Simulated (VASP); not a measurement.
# Ba2Al3C (P6/mmm) in VASP: a series of runs

Ba2Al3C is run at these levels: r2SCAN; tasks: single point.

All numbers are computed with VASP 6.6.1; they aren't measurements. Logs are shortened: lines on timing, memory, paths and dates and some standing lists are left out, and cuts for length are marked.

### Step 1. The cell of the first run

It takes space group P6/mmm (No. 191, hexagonal). Conventional cell: a = 5.394 Å, b = 5.394 Å, c = 6.744 Å, α = 90.00°, β = 90.00°, γ = 120.00°. Within 4.1 Å of Ba (site symmetry -6m2) lie 3 Ba at 3.11 Å and 3 C at 3.11 Å and 6 Al at 3.71 Å. Within 3.8 Å of Al (site symmetry mmm) lie 4 Al at 2.70 Å and 4 Ba at 3.71 Å. Within 4.1 Å of C (site symmetry 6/mmm) lie 6 Ba at 3.11 Å.

### Step 2. Single point, r2SCAN

Input file POSCAR:

```
Ba2Al3C
1.0
    5.3943072366      0.0000000000      0.0000000000
   -2.6971536183      4.6716071027      0.0000000000
    0.0000000000      0.0000000000      6.7436725104
Ba Al C
2 3 1
Direct
    0.3333333333      0.6666666667      0.0000000000
    0.6666666667      0.3333333333      0.0000000000
    0.5000000000      0.0000000000      0.5000000000
    0.5000000000      0.5000000000      0.5000000000
    0.0000000000      0.5000000000      0.5000000000
    0.0000000000      0.0000000000      0.0000000000
```

Input file INCAR.step1:

```
SYSTEM = Ba2Al3C
  PREC = Accurate
  ENCUT = 520
  ISMEAR = 0
  SIGMA = 0.1
  LREAL = .FALSE.
  LASPH = .TRUE.
  NELM = 100
  NBANDS = 26
  GGA = PE
  ALGO = Normal
  EDIFF = 1E-4
  LWAVE = .TRUE.
  LCHARG = .FALSE.
```

Input file INCAR.step2:

```
SYSTEM = Ba2Al3C
  PREC = Accurate
  ENCUT = 520
  EDIFF = 1E-7
  ISMEAR = 0
  SIGMA = 0.1
  LREAL = .FALSE.
  LASPH = .TRUE.
  NELM = 100
  ALGO = Normal
  ISIF = 2
  LWAVE = .FALSE.
  LCHARG = .FALSE.
  METAGGA = R2SCAN
  LMIXTAU = .TRUE.
  NBANDS = 26
  ISTART = 1
```

Input file KPOINTS:

```
regular mesh
0
G
  12 12 6
  0 0 0
```

Potentials or basis: VASP PAW PBE potentials, release 64 (Ba_sv, Al, C).

Launch:

```sh
> cat potpaw_PBE.64/Ba_sv/POTCAR potpaw_PBE.64/Al/POTCAR potpaw_PBE.64/C/POTCAR > POTCAR
> cp INCAR.step1 INCAR
> mpirun -np 1 vasp_std > vasp.out
> cp INCAR.step2 INCAR
> mpirun -np 1 vasp_std > vasp.out
```

OUTCAR:

```text
SYSTEM = Ba2Al3C
   PREC = Accurate
   ENCUT = 520
   EDIFF = 1E-7
   ISMEAR = 0
   LREAL = .FALSE.
   LASPH = .TRUE.
   NELM = 100
   ISIF = 2
   METAGGA = R2SCAN
   ISTART = 1

 ion  position               nearest neighbor table
   1  0.333  0.667  0.000-   2 3.11   6 3.11   2 3.11   6 3.11   6 3.11   2 3.11   3 3.71   3 3.71
                             5 3.71   5 3.71   4 3.71   4 3.71
   2  0.667  0.333  0.000-   1 3.11   6 3.11   1 3.11   6 3.11   6 3.11   1 3.11   3 3.71   3 3.71
                             5 3.71   5 3.71   4 3.71   4 3.71
   3  0.500  0.000  0.500-   4 2.70   5 2.70   4 2.70   5 2.70   1 3.71   2 3.71   1 3.71   2 3.71

   4  0.500  0.500  0.500-   3 2.70   3 2.70   5 2.70   5 2.70   1 3.71   2 3.71   1 3.71   2 3.71

   5  0.000  0.500  0.500-   3 2.70   3 2.70   4 2.70   4 2.70   1 3.71   2 3.71   1 3.71   2 3.71

   6  0.000  0.000  0.000-   1 3.11   2 3.11   1 3.11   2 3.11   2 3.11   1 3.11

  LATTYP: Found a hexagonal cell.
 ALAT       =     5.3943072366
 C/A-ratio  =     1.2501461661

  Lattice vectors:

 A1 = (   5.3943072366,   0.0000000000,   0.0000000000)
 A2 = (  -2.6971536183,   4.6716071027,   0.0000000000)
 A3 = (   0.0000000000,   0.0000000000,   6.7436725104)

Analysis of symmetry for initial positions (statically):
=====================================================================
 Subroutine PRICEL returns:
 Original cell was already a primitive cell.

 Routine SETGRP: Setting up the symmetry group for a
 hexagonal supercell.

 Subroutine GETGRP returns: Found 24 space group operations
 (whereof 24 operations were pure point group operations)
 out of a pool of 24 trial point group operations.

The static configuration has the point symmetry D_6h.

Analysis of symmetry for dynamics (positions and initial velocities):
=====================================================================
 Subroutine PRICEL returns:
 Original cell was already a primitive cell.

 Routine SETGRP: Setting up the symmetry group for a
 hexagonal supercell.

 Subroutine GETGRP returns: Found 24 space group operations
 (whereof 24 operations were pure point group operations)
 out of a pool of 24 trial point group operations.

The dynamic configuration has the point symmetry D_6h.

 Subroutine INISYM returns: Found 24 space group operations
 (whereof 24 operations are pure point group operations),
 and found     1 'primitive' translations

----------------------------------------------------------------------------------------

[... 105 lines left out ...]
   NFREE  =      0    steps in history (QN), initial steepest desc. (CG)
   ISIF   =      2    stress and relaxation
   ISYM   =      2    0-nonsym 1-usesym 2-fastsym
   POTIM  = 0.5000    time-step for ionic-motion
   TEBEG  =    0.0;   TEEND  =   0.0 temperature during run
   PSTRESS=    0.0 pullay stress
   NELECT =      33.0000    total number of electrons
   NUPDOWN=      -1.0000    fix difference up-down
   EMIN   =  10.00;   EMAX   =-10.00  energy-range for DOS
   EFERMI =   0.00;   METHOD = LEGACY
   ISMEAR =     0;   SIGMA  =   0.10  broadening in eV -4-tet -1-fermi 0-gaus
   EFERMI_NEDOS =   21; number of points for ismear=-14 and -15
   IALGO  =     38    algorithm
   IMIX   =      4    mixing-type and parameters
     AMIX     =   0.40;   BMIX     =  1.00
     AMIX_MAG =   1.60;   BMIX_MAG =  1.00
  volume/ion in A,a.u.               =      28.32       191.14
  Fermi-wavevector in a.u.,A,eV,Ry     =   0.948011  1.791481 12.227891  0.898725
  Thomas-Fermi vector in A             =   2.076159
   LORBIT       =      0    0 simple, 1 ext, 2 COOP (PROOUT), +10 PAW based schemes
   METAGGA = R2SCAN    functional components
   LHFCALC =     F    Hartree Fock is set to
   AEXX    =    0.0000 exact exchange contribution
   IVDW    =     0    specifies the selected vdW correction
   LEPSILON=     F    determine dielectric tensor
   LRPA    =     F    only Hartree local field effects (RPA)
 non-spin polarized calculation
 Gauss-broadening in eV      SIGMA  =   0.10
  energy-cutoff  :      520.00
  volume of cell :      169.94
 maximum number of plane-waves:      4626
   NGX = 21   NGY = 21   NGZ = 25

 number of electron      32.9999997 magnetization

 Free energy of the ion-electron system (eV)
  ---------------------------------------------------
  ext. energy  EPLUGINS =         0.00000000
  ---------------------------------------------------
  free energy    TOTEN  =       -77.10029707 eV

  energy without entropy =      -77.08051802  energy(sigma->0) =      -77.09040755

 E-fermi :   2.9862     XC(G=0):  -9.1697

 val. band max:        2.9824422512   @ k =   0.2500   0.2500   0.5000
 cond. band min:       2.9962660112   @ k =   0.3333   0.2500   0.5000
 fundamental gap:      0.0138237600
 Fermi energy:         2.9861982915

 k-point     1 :       0.0000    0.0000    0.0000
  band No.  band energies     occupation
      1     -26.4103      2.00000
      2     -25.4179      2.00000
      3     -12.1006      2.00000
      4     -12.1006      2.00000
      5     -11.2027      2.00000
      6     -10.2630      2.00000
[... 685 lines left out ...]
     25       7.2084      0.00000
     26       8.1784      0.00000

 [... further k-points ...]

------------------------ aborting loop because EDIFF is reached ----------------------------------------

  FORCE on cell =-STRESS in cart. coord.  units (eV):
  Direction    XX          YY          ZZ          XY          YZ          ZX
  --------------------------------------------------------------------------------------
  -------------------------------------------------------------------------------------
  Total        0.9513441      0.9513441      0.1356467      0.0000000      0.0000000      0.0000000
  in kB        8.9691179      8.9691179      1.2788550      0.0000000      0.0000000      0.0000000
  external PRESSURE =       6.4056969 kB  Pullay stress =       0.0000000 kB

 VOLUME and BASIS-vectors are now :
 -----------------------------------------------------------------------------
  energy-cutoff  :      520.00
  volume of cell :      169.94
      direct lattice vectors                 reciprocal lattice vectors
     5.394307237  0.000000000  0.000000000     0.185380616  0.107029549  0.000000000
    -2.697153618  4.671607103  0.000000000     0.000000000  0.214059097  0.000000000
     0.000000000  0.000000000  6.743672510     0.000000000  0.000000000  0.148287153

 POSITION                                       TOTAL-FORCE (eV/Angst)
 -----------------------------------------------------------------------------------
     -0.00000      3.11440      0.00000        -0.000000      0.000000      0.000000
      2.69715      1.55720      0.00000         0.000000     -0.000000      0.000000
      2.69715      0.00000      3.37184        -0.000000      0.000000      0.000000
      1.34858      2.33580      3.37184        -0.000000      0.000000      0.000000
     -1.34858      2.33580      3.37184        -0.000000      0.000000      0.000000
      0.00000      0.00000      0.00000        -0.000000      0.000000      0.000000
 -----------------------------------------------------------------------------------
    total drift:                                0.000000     -0.000000      0.000000

  FREE ENERGIE OF THE ION-ELECTRON SYSTEM (eV)
  ---------------------------------------------------
  free  energy   TOTEN  =       -77.1002970738 eV

  energy  without entropy=      -77.0805180238  energy(sigma->0) =      -77.09040755
```

OUTCAR.step1:

```text
SYSTEM = Ba2Al3C
   PREC = Accurate
   ENCUT = 520
   ISMEAR = 0
   LREAL = .FALSE.
   LASPH = .TRUE.
   NELM = 100
[... 937 lines left out ...]
      1.34858      2.33580      3.37184        -0.000000      0.000000     -0.000000
     -1.34858      2.33580      3.37184        -0.000000      0.000000     -0.000000
      0.00000      0.00000      0.00000        -0.000000      0.000000     -0.000000
 -----------------------------------------------------------------------------------
    total drift:                                0.000000     -0.000000      0.000000

  FREE ENERGIE OF THE ION-ELECTRON SYSTEM (eV)
  ---------------------------------------------------
  free  energy   TOTEN  =       -18.2476079730 eV

  energy  without entropy=      -18.2201871245  energy(sigma->0) =      -18.23389755
```

Wall time 11 min (1 thread of Intel Xeon 6975P-C (Granite Rapids), shared host); peak memory 0.52 GiB.

Results:

* Free energy: -77.1003 eV
* Pressure: 0.6 GPa
* Band gap on the k mesh: zero (an odd number of electrons rules out a gap without spin polarisation)

Stress tensor (GPa, compression positive):
```
0.90 0.00 0.00
0.00 0.90 0.00
0.00 0.00 0.13
```

Caveat: the PAW data sets were made with another functional, which shifts forces and pressure a little; spin-orbit coupling is left out, which moves the levels of the heavy elements.

### Step 3. Single point, r2SCAN

This run uses another cell than the first one, of 20.99 Å³/atom.

Edit POSCAR of step 2 so:

```diff
@@ -2,5 +2,5 @@
 1.0
-    5.3943072366      0.0000000000      0.0000000000
-   -2.6971536183      4.6716071027      0.0000000000
-    0.0000000000      0.0000000000      6.7436725104
+    6.1478902374      0.0000000000      0.0000000000
+   -3.0739451187      5.3242291252      0.0000000000
+    0.0000000000      0.0000000000      3.8470147142
 Ba Al C
```

Input file INCAR.step1:

```
SYSTEM = Ba2Al3C
ALGO = Normal ; EDIFF = 1E-5
ENCUT = 660 ; GGA = PE
GGA_COMPAT = .FALSE. ; ISMEAR = 0
LASPH = .TRUE. ; LCHARG = .FALSE.
LREAL = .FALSE. ; LWAVE = .TRUE.
NBANDS = 26 ; NELM = 120
PREC = Accurate ; SIGMA = 0.1
```

Input file INCAR.step2:

```
SYSTEM = Ba2Al3C
ALGO = Normal ; EDIFF = 1E-6
ENCUT = 660 ; GGA_COMPAT = .FALSE.
ISIF = 2 ; ISMEAR = 0
ISTART = 1 ; LASPH = .TRUE.
LCHARG = .TRUE. ; LELF = .TRUE.
LMIXTAU = .TRUE. ; LREAL = .FALSE.
LVHAR = .TRUE. ; LWAVE = .FALSE.
METAGGA = R2SCAN ; NBANDS = 26
NELM = 120 ; PREC = Accurate
SIGMA = 0.1
```

Input file KPOINTS:

```
k-points
0
G
  3 3 6
  0 0 0
```

Potentials or basis: VASP PAW PBE potentials, release 64 (Ba_sv, Al, C).

Launch:

```sh
> cat potpaw_PBE.64/Ba_sv/POTCAR potpaw_PBE.64/Al/POTCAR potpaw_PBE.64/C/POTCAR > POTCAR
> cp INCAR.step1 INCAR
> mpirun -np 1 vasp_std > vasp.out
> cp INCAR.step2 INCAR
> mpirun -np 1 vasp_std > vasp.out
```

Run time: 4 min. Hardware: 1 thread of Intel Xeon 8259CL, shared host; peak memory 0.35 GiB.

The run converged. Its results:

* Free energy: -63.5077 eV
* Pressure: 31.8 GPa
* Band gap on the k mesh: zero (an odd number of electrons rules out a gap without spin polarisation)

Stress tensor (GPa, compression positive):
```
14.01  0.00  0.00
 0.00 14.01  0.00
 0.00  0.00 67.24
```

Levels at points of the mesh, in eV from the Fermi level:
```csv
k point,band 14,band 15,band 16,band 17,band 18,band 19
"(0.00, 0.00, 0.00)",-0.81,-0.81,-0.31,-0.20,-0.20,0.92
"(0.00, 0.00, 0.50)",-2.02,-0.72,-0.72,0.00,0.70,1.90
```

Caveat: the k points lie up to 0.39 Å⁻¹ apart, too coarse for converged energies and pressures of a metal; the PAW data sets were made with another functional, which shifts forces and pressure a little; spin-orbit coupling is left out, which moves the levels of the heavy elements.

### Step 4. Single point, r2SCAN

Edit POSCAR of step 3 so:

```diff
@@ -2,5 +2,5 @@
 1.0
-    6.1478902374      0.0000000000      0.0000000000
-   -3.0739451187      5.3242291252      0.0000000000
-    0.0000000000      0.0000000000      3.8470147142
+    5.3863611800      0.0000000000      0.0000000000
+   -2.6931805900      4.6647256158      0.0000000000
+    0.0000000000      0.0000000000      6.7730948424
 Ba Al C
```

Input file INCAR.step1:

```
SYSTEM = Ba2Al3C
ALGO     = Normal         ! electronic algorithm
EDIFF    = 1E-5           ! SCF threshold, eV
ENCUT    = 660            ! plane-wave cutoff, eV
GGA      = PE             ! functional
GGA_COMPAT= .FALSE.      
ISMEAR   = 0              ! smearing method
LASPH    = .TRUE.         ! aspherical terms in the spheres
LCHARG   = .FALSE.        ! write CHGCAR
LREAL    = .FALSE.        ! projectors in reciprocal space
LWAVE    = .TRUE.         ! write WAVECAR
NBANDS   = 26             ! bands
NELM     = 120            ! most SCF steps
PREC     = Accurate       ! precision mode
SIGMA    = 0.1            ! smearing width, eV
```

Input file INCAR.step2:

```
SYSTEM = Ba2Al3C
ALGO     = Normal         ! electronic algorithm
EDIFF    = 1E-6           ! SCF threshold, eV
ENCUT    = 660            ! plane-wave cutoff, eV
GGA_COMPAT= .FALSE.      
ISIF     = 2              ! what is computed and relaxed
ISMEAR   = 0              ! smearing method
ISTART   = 1            
LASPH    = .TRUE.         ! aspherical terms in the spheres
LCHARG   = .TRUE.         ! write CHGCAR
LELF     = .TRUE.         ! ELF
LMIXTAU  = .TRUE.       
LREAL    = .FALSE.        ! projectors in reciprocal space
LVHAR    = .TRUE.       
LWAVE    = .FALSE.        ! write WAVECAR
METAGGA  = R2SCAN         ! meta-GGA
NBANDS   = 26             ! bands
NELM     = 120            ! most SCF steps
PREC     = Accurate       ! precision mode
SIGMA    = 0.1            ! smearing width, eV
```

Input file KPOINTS:

```
k-points
0
G
  6 6 4
  0 0 0
```

Launch:

```sh
> cat potpaw_PBE.64/Ba_sv/POTCAR potpaw_PBE.64/Al/POTCAR potpaw_PBE.64/C/POTCAR > POTCAR
> cp INCAR.step1 INCAR
> mpirun -np 1 vasp_std > vasp.out
> cp INCAR.step2 INCAR
> mpirun -np 1 vasp_std > vasp.out
```

It took 9 min on 1 thread of Intel Xeon 8259CL, shared host; peak memory 0.47 GiB.

The run converged. Its results:

| Quantity | Value |
| --- | --- |
| Free energy | -77.0902 eV |
| Pressure | 0.6 GPa |
| Band gap on the k mesh | zero (an odd number of electrons rules out a gap without spin polarisation) |

Stress tensor (GPa, compression positive):
```
0.89 0.00 0.00
0.00 0.89 0.00
0.00 0.00 0.02
```

Levels at points of the mesh, in eV from the Fermi level:
| k point | band 15 | band 16 | band 17 | band 18 | band 19 | band 20 |
| --- | --- | --- | --- | --- | --- | --- |
| (0.00, 0.00, 0.00) | -0.78 | -0.78 | 0.25 | 0.25 | 0.83 | 0.83 |
| (0.50, 0.00, 0.00) | -0.64 | -0.47 | -0.44 | 0.21 | 1.47 | 1.98 |
| (0.00, 0.00, 0.50) | -0.55 | -0.55 | -0.24 | -0.24 | 0.43 | 2.81 |
| (0.50, 0.00, 0.50) | -0.70 | -0.39 | -0.29 | 0.61 | 1.98 | 2.24 |

Caveat: the PAW data sets were made with another functional, which shifts forces and pressure a little; spin-orbit coupling is left out, which moves the levels of the heavy elements.

[end of part 1 of 2]

The gap in the log of VASP goes by the Fermi energy; the results here count the filled bands.